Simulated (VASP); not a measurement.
Here is a VASP 6.6.1 calculation.

INCAR

```
SYSTEM = Ga2TeS5
  PREC = Accurate
  ENCUT = 500
  EDIFF = 1E-6
  ISMEAR = 0
  SIGMA = 0.15
  LREAL = .FALSE.
  LASPH = .TRUE.
  NELM = 120
  ALGO = Normal
  ISIF = 2
  LWAVE = .FALSE.
  LCHARG = .TRUE.
  GGA = PE
  LELF = .TRUE.
  LVHAR = .TRUE.
  NBANDS = 41
  GGA_COMPAT = .FALSE.
```

KPOINTS

```
Automatic mesh
0
G
  2 2 2
  0 0 0
```

The input POSCAR:

```
Ga2TeS5
1.0
    5.5279054122      0.0000000000      0.0000000000
   -2.7639527061      4.7873065167      0.0000000000
    0.0000000000      0.0000000000      7.4728634416
Ga Te S
2 1 5
Direct
    0.3333333333      0.6666666667      0.7975690938
    0.6666666667      0.3333333333      0.2024309062
    0.0000000000      0.0000000000      0.5000000000
    0.0000000000      0.0000000000      0.8352928472
    0.0000000000      0.0000000000      0.1647071528
    0.5000000000      0.0000000000      0.5000000000
    0.0000000000      0.5000000000      0.5000000000
    0.5000000000      0.5000000000      0.5000000000
```

Potentials or basis: VASP PAW PBE potentials, release 64 (Ga_d, Te, S).

Command:

```console
$ cat potpaw_PBE.64/Ga_d/POTCAR potpaw_PBE.64/Te/POTCAR potpaw_PBE.64/S/POTCAR > POTCAR
$ mpirun -np 1 vasp_std > vasp.out
```

Problem. Predict the pressure.

Solution. -0.2 GPa.

Problem. Predict the largest force.

Solution. 0.023 eV/Å.

Problem. Estimate the band gap on the k mesh.

Solution. Zero (bands 31 and 32 overlap by 1.89 eV).

Forces on the atoms (eV/Å):
```
Ga   0.000  0.000  0.023
Ga   0.000  0.000 -0.023
Te   0.000  0.000  0.000
S    0.000  0.000  0.000
S    0.000  0.000  0.000
S    0.000  0.000  0.000
S    0.000  0.000  0.000
S    0.000  0.000  0.000
```

Caveat: the k points lie up to 0.66 Å⁻¹ apart, too coarse for converged energies and pressures of a metal; spin-orbit coupling is left out, which moves the levels of the heavy elements.

The PBE single point behind this (8 atoms in its input) needed 54 s (wall time) on one MPI rank of Intel Xeon (Emerald Rapids). The host was shared with other jobs.
